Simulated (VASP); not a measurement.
A run of VASP 6.6.1 is set up as follows.

Contents of POSCAR:

```
In2Sb
1.0
    5.3799042018      0.0000000000      0.0000000000
   -2.6899521009      4.6591337087      0.0000000000
    0.0000000000      0.0000000000      6.7225520000
In Sb
4 2
Direct
    0.6666666667      0.3333333333      0.2500000000
    0.3333333333      0.6666666667      0.7500000000
    0.0000000000      0.0000000000      0.5000000000
    0.0000000000      0.0000000000      0.0000000000
    0.6666666667      0.3333333333      0.7500000000
    0.3333333333      0.6666666667      0.2500000000
```

File INCAR.step1:

```
PREC = Accurate
ENCUT = 520
ISMEAR = 1
SIGMA = 0.1
LREAL = False
LASPH = True
NELM = 80
NBANDS = 40
GGA = PE
ALGO = Normal
EDIFF = 1E-4
LWAVE = True
LCHARG = False
```

INCAR.step2

```
PREC = Accurate
ENCUT = 520
EDIFF = 1E-7
ISMEAR = 1
SIGMA = 0.1
LREAL = False
LASPH = True
NELM = 80
ALGO = Normal
ISIF = 2
LWAVE = False
LCHARG = True
METAGGA = R2SCAN
LMIXTAU = True
LELF = True
LVHAR = True
NBANDS = 40
ISTART = 1
```

Contents of KPOINTS:

```
Automatic mesh
0
Gamma
  12 12 6
```

Potentials or basis: VASP PAW PBE potentials, release 64 (In_d, Sb).

Command:

```console
$ cat potpaw_PBE.64/In_d/POTCAR potpaw_PBE.64/Sb/POTCAR > POTCAR
$ cp INCAR.step1 INCAR
$ mpirun -np 1 vasp_std > vasp.out
$ cp INCAR.step2 INCAR
$ mpirun -np 1 vasp_std > vasp.out
```

What does it give for the pressure?

-0.9 GPa.

Predict the band gap on the k mesh.

zero (bands 31 and 32 overlap by 2.21 eV).

Stress tensor (GPa, compression positive):
```
-0.28  0.00  0.00
 0.00 -0.28  0.00
 0.00  0.00 -2.26
```

Caveat: the PAW data sets were made with another functional, which shifts forces and pressure a little; spin-orbit coupling is left out, which moves the levels of the heavy elements.

Timing: the r2SCAN single point behind this (6 atoms in its input) took 29 min (wall time) on one MPI rank of Intel Xeon Platinum 8259CL (Skylake/Cascade Lake). The host was shared with other jobs, which can slow a run.
